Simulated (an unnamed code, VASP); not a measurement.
# One calculation of CuWO2, two programs

File POSCAR:

```
CuWO2
1.0
    3.6563042300      0.0000000000      0.0000000000
    0.0000000000      7.3126084500      0.0000000000
    0.0000000000      0.0000000000      3.0126741800
W Cu O
2 2 4
Direct
    0.5000000000      0.2500000000      0.5000000000
    0.5000000000      0.7500000000      0.5000000000
    0.0000000000      0.0000000000      0.0000000000
    0.0000000000      0.5000000000      0.0000000000
    0.0000000000      0.2500000000      0.0000000000
    0.0000000000      0.7500000000      0.0000000000
    0.5000000000      0.0000000000      0.0000000000
    0.5000000000      0.5000000000      0.0000000000
```

File INCAR.step1:

```
SYSTEM = CuWO2
PREC = Accurate ; ENCUT = 520
EDIFF = 1E-7 ; ISMEAR = -5
SIGMA = 0.1 ; LREAL = .False.
LASPH = .True. ; NELM = 150
ALGO = Normal ; ISIF = 2
LWAVE = .False. ; LCHARG = .True.
ISPIN = 2 ; MAGMOM = 1 -1 1 -1 0 0 0 0
LMAXMIX = 4 ; LDAU = .True.
LDAUTYPE = 2 ; LDAUL = -1 2 -1
LDAUU = 0 6.66 0 ; LDAUJ = 0 0 0
LDAUPRINT = 1 ; GGA = PE
NBANDS = 51
```

The input KPOINTS.step1:

```
Automatic mesh
0
Gamma
  5 3 6
  0 0 0
```

Contents of INCAR.step2:

```
SYSTEM = CuWO2
PREC = Accurate ; ENCUT = 520
EDIFF = 1E-7 ; ISMEAR = -5
SIGMA = 0.1 ; LREAL = .False.
LASPH = .True. ; NELM = 150
ALGO = Normal ; ISIF = 2
LWAVE = .False. ; LCHARG = .False.
ISPIN = 2 ; MAGMOM = 1 -1 1 -1 0 0 0 0
LORBIT = 11 ; LMAXMIX = 4
LDAU = .True. ; LDAUTYPE = 2
LDAUL = -1 2 -1 ; LDAUU = 0 6.66 0
LDAUJ = 0 0 0 ; LDAUPRINT = 1
GGA = PE ; NEDOS = 2001
ICHARG = 11
```

File KPOINTS.step2:

```
Automatic mesh
0
Gamma
  8 5 9
  0 0 0
```

Input for the unnamed code:

```yaml
crystal:
  lattice:
    - [3.65630423, 0.0, 0.0]
    - [0.0, 7.31260845, 0.0]
    - [0.0, 0.0, 3.01267418]
  atoms:
    - { symbol: W, position: [0.5, 0.25, 0.5], spin: 1.0 }
    - { symbol: W, position: [0.5, 0.75, 0.5], spin: -1.0 }
    - { symbol: Cu, position: [0.0, 0.0, 0.0], spin: 1.0 }
    - { symbol: Cu, position: [0.0, 0.5, 0.0], spin: -1.0 }
    - { symbol: O, position: [0.0, 0.25, 0.0] }
    - { symbol: O, position: [0.0, 0.75, 0.0] }
    - { symbol: O, position: [0.5, 0.0, 0.0] }
    - { symbol: O, position: [0.5, 0.5, 0.0] }
kpoints:
  mp_grid: { grid: [5, 3, 6], shift: [0, 0, 0] }
magnetization:
  spin_polarized: true
scf:
  occupations: { method: tetrahedron }
  lower_state_search: "off"
  max_iter: 200
hamiltonian:
  pseudopotentials: { kind: paw }
  xc: pbe
  hubbard:
    projectors: all-electron-ortho-atomic
    sites: [{ species: Cu, l: d, u_eff: 6.66 }]
basis:
  ecutwfc: 420
  fft_grid_basis: typed
output:
  forces: true
  stress: true
  eigenvalues: true
  bader: true
  populations: true
  elf: true
  write_potential: true
  volumetric_format: npy
  dos:
    e_range: [-12, 8]
    de: 0.05
    projected: { site_lists: { Cu: [Cu], O: [O], W: [W] } }
checkpoint:
  read: saved_state
```

Alike in both runs: task density of states; functional PBE; k mesh 5 × 3 × 6; occupations tetrahedron; collinear spin; Hubbard terms Cu d U = 6.66 eV.

|  | VASP | unnamed code |
| --- | --- | --- |
| version | VASP 6.6.1 | unnamed code |
| potentials or method | VASP PAW PBE potentials, release 64 (W_sv, Cu, O), cutoff 520 eV | PAW plane waves |
| valence electrons in the cell | 74 | 90 |

|  | VASP | unnamed code | unnamed code less VASP |
| --- | --- | --- | --- |
| net moment per atom (μB) | 0.00 | 0.00 | 0.000 |
| size of the moment on the site where the two differ most (μB) | 0.99 | 0.84 | -0.157 |

Site moments also hang on the region over which each program counts them. The programs project onto different local orbitals, so the same U acts differently, and such runs can settle in different states. VASP's potentials hold 74 valence electrons a cell and the unnamed code's 90, so a difference there can come from the potentials and not from the codes. The unnamed code's warnings: band table not solved further, filled band counts differ across k points, product built on unsolved table, stability check not made, tetrahedron derivatives may miss energy slope.

Spin-orbit coupling is off throughout.
